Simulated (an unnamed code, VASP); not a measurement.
**C: VASP beside the unnamed code**

The input INCAR:

```
ALGO     = Normal         # electronic algorithm
EDIFF    = 1E-7           # SCF threshold, eV
ENCUT    = 520            # plane-wave cutoff, eV
GGA      = PS             # functional
ISIF     = 2              # what is computed and relaxed
ISMEAR   = 0              # smearing method
LASPH    = True           # aspherical terms in the spheres
LCHARG   = False          # write CHGCAR
LREAL    = False          # projectors in reciprocal space
LWAVE    = False          # write WAVECAR
NBANDS   = 16             # bands
NELM     = 100            # most SCF steps
PREC     = Accurate       # precision mode
SIGMA    = 0.15           # smearing width, eV
```

KPOINTS

```
k-points
0
Gamma
  18 18 6
```

Contents of POSCAR:

```
C
1.0
    1.1720581540     -2.0794772730      0.0000000000
    1.1720581540      2.0794772730      0.0000000000
    0.0000000000      0.0000000000      7.3778182888
C
4
Direct
    0.0833216498      0.9166783502      0.7498439858
    0.5833216498      0.4166783502      0.2501560142
    0.9166783502      0.0833216498      0.2501560142
    0.4166783502      0.5833216498      0.7498439858
```

Input for the unnamed code:

```yaml
crystal:
  lattice:
    - [1.172058154, -2.079477273, 0.0]
    - [1.172058154, 2.079477273, 0.0]
    - [0.0, 0.0, 7.3778182888]
  atoms:
    - { symbol: C, position: [0.0833216498, 0.9166783502, 0.7498439858] }
    - { symbol: C, position: [0.5833216498, 0.4166783502, 0.2501560142] }
    - { symbol: C, position: [0.9166783502, 0.0833216498, 0.2501560142] }
    - { symbol: C, position: [0.4166783502, 0.5833216498, 0.7498439858] }
basis:
  ecutwfc: 520.0
kpoints:
  mp_grid: { grid: [18, 18, 6] }
hamiltonian:
  xc: pbesol
  pseudopotentials: { kind: paw, paw: { folder: soft_1 } }
scf:
  occupations: { method: gaussian, width: 0.15 }
output:
  forces: true
  stress: true
  eigenvalues: true
```

Change from the starting cell: normal strain along x -0.0467, normal strain along y -0.0233.

Alike in both runs: task single point; functional PBEsol; k mesh 18 × 18 × 6; occupations gaussian, width 0.15 eV; no spin polarisation.

|  | VASP | unnamed code |
| --- | --- | --- |
| version | VASP 6.6.1 | unnamed code |
| potentials or method | VASP PAW PBE potentials, release 64 (C) | scalar-relativistic, plane waves, PAW |
| plane-wave cutoff (eV) | 520 | 520 |
| valence electrons in the cell | 16 | 16 |

```tsv
	VASP	unnamed code	unnamed code less VASP
gap on the k mesh at the Fermi level (eV)	none	none	-
pressure (GPa)	32.7	32.0	-0.74
traceless stress, the component that is largest in VASP (GPa)	-32.83	-32.01	+0.823
rms of the force components (eV/Å)	0.301	0.298	-0.0029
```

VASP's potentials were made for PBE, not for PBEsol, and the unnamed code warns of the same on its side. Atom by atom the forces differ by 0.003 eV/Å (rms over components). A gap of «none» marks a metal or a gap that the smearing closes. Both programs put the cell under a high pressure, so it lies far from rest at this level.

Run times:

|  | VASP | unnamed code |
| --- | --- | --- |
| wall time | not given | 12 s |
| run on | 1 core | 2 threads |
| processor | Intel Xeon Platinum 8488C (Sapphire Rapids) | Arm Neoverse N1 |
| launch command | `mpirun -np 1 vasp_std > vasp.out` | `dft run input.yaml --threads 2 --pin off --max-ram 4096MiB --backend cpu --events-out ev --progress --plain --runs-dir out` |

Each time is that of a single run on a host shared with other jobs, which can slow it. A time includes anything else that the run computed. The unnamed code was a development build. These times show the scale of the cost.
